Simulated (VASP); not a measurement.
Set up this calculation in VASP 6.6.1, as the native input.

| Property | Result |
| --- | --- |
| Task | single point |
| Functional | PBE |
| Dispersion | D3(BJ) |
| Potentials or basis | VASP PAW PBE potentials, release 64 (W_sv, Te) |
| Cutoff | 400 eV |
| k mesh | 9 × 9 × 1 |
| Occupations | gaussian, width 0.02 eV |
| Spin | no spin polarisation |
| Dipole correction | yes |
| Further INCAR settings | ALGO = Normal; EDIFF = 1e-06; NBANDS = 20; NELMDL = -8 |

The structure of Te2W lies in POSCAR:

```
Te2W
1.0
    3.3340000000      0.0000000000      0.0000000000
   -1.6670000000      2.8873286962      0.0000000000
    0.0000000000      0.0000000000     32.0000000000
W Te
1 2
Direct
    0.0000000000      0.0000000000      0.5000000000
    0.3333333333      0.6666666667      0.5582343750
    0.3333333333      0.6666666667      0.4417656250
```

The input as run:

INCAR

```
SYSTEM = Te2W
PREC = Accurate
ENCUT = 400
EDIFF = 1E-6
ISMEAR = 0
SIGMA = 0.02
LREAL = .FALSE.
LASPH = .TRUE.
NELM = 120
ALGO = Normal
ISIF = 2
LWAVE = .FALSE.
LCHARG = .FALSE.
LDIPOL = .TRUE.
IDIPOL = 3
DIPOL = 0.5 0.5 0.500
GGA = PE
IVDW = 12
NBANDS = 20
GGA_COMPAT = .FALSE.
NELMDL = -8
```

KPOINTS

```
regular mesh
0
G
  9 9 1
  0 0 0
```

Potentials or basis: VASP PAW PBE potentials, release 64 (W_sv, Te).

Run with:

```bash
$ cat potpaw_PBE.64/W_sv/POTCAR potpaw_PBE.64/Te/POTCAR > POTCAR
$ mpirun -np 1 vasp_std > vasp.out
```

Results of the run:

| Quantity | Value |
| --- | --- |
| Largest force | 0.560 eV/Å |
| Band gap on the k mesh | 1.24 eV (least direct gap 1.67 eV) |
| Dispersion energy per atom | -0.428 eV |

Caveat: spin-orbit coupling is left out, which moves the levels of the heavy elements.

Wall time 2.6 min on 1 thread of Intel Xeon 8481C, on a shared host, peak memory 0.35 GiB.
